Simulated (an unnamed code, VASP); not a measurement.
# Two plane-wave programs on BN

The input INCAR:

```
SYSTEM = BN
PREC = Accurate
ENCUT = 520
EDIFF = 1E-7
ISMEAR = 0
SIGMA = 0.05
LREAL = .False.
LASPH = .True.
NELM = 120
ALGO = Normal
ISIF = 2
LWAVE = .False.
LCHARG = .False.
GGA = PE
IVDW = 12
IBRION = 2
NSW = 50
EDIFFG = -0.01
GGA_COMPAT = .False.
NELMIN = 4
```

The input KPOINTS:

```
regular mesh
0
Gamma
  12 12 12
  0 0 0
```

File POSCAR:

```
BN
1.0
    0.0000000000      3.1766691758      2.0599698839
    1.3768019855      0.0000000000      2.0599698839
    1.3768019855      3.1766691758      0.0000000000
B N
1 1
Direct
    0.0001022582      0.0001022582      0.9998977418
    0.6665977318      0.6665977318      0.3334022682
```

Input for the unnamed code:

```yaml
crystal:
  lattice:
    - [0.0, 3.1766691758, 2.0599698839]
    - [1.3768019855, 0.0, 2.0599698839]
    - [1.3768019855, 3.1766691758, 0.0]
  atoms:
    - { symbol: B, position: [0.0001022582, 0.0001022582, 0.9998977418] }
    - { symbol: "N", position: [0.6665977318, 0.6665977318, 0.3334022682] }
basis:
  ecutwfc: 520.0
kpoints:
  mp_grid: { grid: [12, 12, 12] }
hamiltonian:
  xc: pbe
  pseudopotentials: { kind: paw, paw: { folder: soft_1 } }
  dispersion: d3bj
scf:
  occupations: { method: gaussian, width: 0.05 }
output:
  forces: true
  stress: true
  eigenvalues: true
relax:
  adjacent_minimum: "off"
  f_tol: 0.01
  max_steps: 30
```

Change from the starting cell: strain +e along x and -e along y +0.0733, strain +e along z and -e/2 along x and y -0.0500.

Alike in both runs: task relaxation of the atoms; functional PBE; dispersion D3(BJ); k mesh 12 × 12 × 12; occupations gaussian, width 0.05 eV; no spin polarisation.

```csv
,VASP,unnamed code
version,VASP 6.6.1,unnamed code
potentials or method,"VASP PAW PBE potentials, release 64 (B, N)","scalar-relativistic, plane waves, PAW"
plane-wave cutoff (eV),520,520
valence electrons in the cell,8,8
```

```csv
,VASP,unnamed code,unnamed code less VASP
"gap on the k mesh at the Fermi level, each at its own relaxed structure (eV)",3.52,3.52,+0.003
```

The unnamed code's warnings: stress scf threshold loose.

How long it took:

|  | unnamed code | VASP |
| --- | --- | --- |
| wall time | 14 s | not given |
| run on | 1 thread | 1 core |
| processor | AMD EPYC 9R45 (Zen 5) | virtual AMD Turin |
| launch command | `dft run input.yaml --threads 1 --pin off --max-ram 2048MiB --backend cpu --events-out ev --progress --plain --runs-dir out` | `mpirun -np 1 vasp_std > vasp.out` |

Each run was timed once on a shared host, so it is rough. The unnamed code's time covers its whole relaxation, of 5 steps. The unnamed code was a development build.
